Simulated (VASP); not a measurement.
**Os: single point with PBE**

Os:

```
Os
1.0
     2.75516    0.00000    0.00000
    -1.37758    2.38604    0.00000
     0.00000    0.00000    4.34688
Os
2
Direct
  0.33333 0.66667 0.75000
  0.66667 0.33333 0.25000
```

```json
{
  "Program": "VASP 6.6.1",
  "Task": "single point",
  "Functional": "PBE",
  "Potentials or basis": "VASP PAW PBE potentials, release 64 (Os)",
  "Cutoff": "520 eV",
  "k mesh": "18 × 18 × 10",
  "Occupations": "gaussian, width 0.05 eV",
  "Spin": "non-collinear spin, zero start, spin-orbit coupling",
  "Starting moments": "[[0.0, 0.0, 0.0], [0.0, 0.0, 0.0]] μB",
  "Dipole correction": "no",
  "Further INCAR settings": "ALGO = Normal; EDIFF = 1e-06; NBANDS = 28"
}
```

| Item | Value |
| --- | --- |
| Pressure | -0.1 GPa |
| Net moment | 0.00 μB per cell |
| Valence electrons inside the program's atomic spheres | Os 7.41 |

Stress tensor (GPa, compression positive):
```
-0.05  0.00  0.00
 0.00 -0.05  0.00
 0.00  0.00 -0.18
```

Moments on the atoms (μB; x, y, z):
```
Os  0.00 0.00 0.00
Os  0.00 0.00 0.00
```

It took 5.3 min on 1 thread of Intel Xeon 8481C, with other jobs on the host, peak memory 0.37 GiB.
